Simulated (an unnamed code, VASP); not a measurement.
# C in VASP and in the unnamed code

Contents of INCAR:

```
PREC     = Accurate       # precision mode
ENCUT    = 1300           # plane-wave cutoff, eV
EDIFF    = 1E-7           # SCF threshold, eV
ISMEAR   = 0              # smearing method
SIGMA    = 0.1            # smearing width, eV
LREAL    = F              # projectors in reciprocal space
LASPH    = T              # aspherical terms in the spheres
NELM     = 120            # most SCF steps
ALGO     = Normal         # electronic algorithm
ISIF     = 3              # what is computed and relaxed
LWAVE    = F              # write WAVECAR
LCHARG   = F              # write CHGCAR
GGA      = PE             # functional
IBRION   = 2              # ionic algorithm
NSW      = 90             # ionic steps
EDIFFG   = -0.04          # ionic threshold
GGA_COMPAT= F            
NELMIN   = 4
```

The input KPOINTS:

```
Automatic mesh
0
Gamma
  10 6 6
```

File POSCAR:

```
C
1.0
    1.5775078700      0.0000000000      0.0000000000
    0.0000000000      2.5477879300      0.0000000000
    0.0000000000      0.0000000000      2.8255131500
C
2
Direct
    0.0000000000      0.5000000000      0.6780852700
    0.5000000000      0.0000000000      0.3219147300
```

Input for the unnamed code:

```yaml
crystal:
  lattice:
    - [1.57750787, 0.0, 0.0]
    - [0.0, 2.54778793, 0.0]
    - [0.0, 0.0, 2.82551315]
  atoms:
    - { symbol: C, position: [0.0, 0.5, 0.67808527] }
    - { symbol: C, position: [0.5, 0.0, 0.32191473] }
basis:
  ecutwfc: 420
kpoints:
  mp_grid: { grid: [10, 6, 6] }
hamiltonian:
  xc: pbe
scf:
  occupations: { method: gaussian, width: 0.1 }
  lower_state_search: "off"
output:
  forces: true
  stress: true
  eigenvalues: true
relax:
  adjacent_minimum: "off"
  f_tol: 0.04
  max_steps: 70
  cell: { stress_tol: 0.4 }
```

Alike in both runs: task relaxation of cell and atoms; functional PBE; k mesh 10 × 6 × 6; occupations gaussian, width 0.1 eV; no spin polarisation.

|  | VASP | unnamed code |
| --- | --- | --- |
| version | VASP 6.6.1 | unnamed code |
| potentials or method | VASP PAW PBE potentials, release 64 (C_h) | scalar-relativistic, plane waves, PAW |
| plane-wave cutoff (eV) | 1300 | 420 |
| valence electrons in the cell | 8 | 8 |

|  | VASP | unnamed code | unnamed code less VASP |
| --- | --- | --- | --- |
| gap on the k mesh at the Fermi level, each at its own relaxed structure (eV) | none | none | - |
| relaxed volume (Å³/atom) | 11.81 | 9.62 | -2.196 |
| relaxed length of the cell vector where the two differ most in proportion (Å) | 3.989 | 2.730 | -1.2589 |

A gap of «none» marks a metal or a gap that the smearing closes. One of these differences is far larger than is usual between the two programs; its cause wasn't traced.

The k mesh is coarse, so the values compare programs but aren't converged. Noted on VASP's run: the volume moved by over 15 %.

How long it took:

- unnamed code: 61 s of wall time on 1 thread of an Intel Xeon at 2.5 GHz (Skylake/Cascade Lake), started by `dft run input.yaml --threads 1 --pin off --max-ram 2560MiB --backend cpu --events-out ev --progress --plain --runs-dir out`.

Each run was timed once on a host shared with other jobs, which can slow it. The unnamed code's time covers its whole relaxation, of 25 steps. The unnamed code was a development build. These times show the scale of the cost.
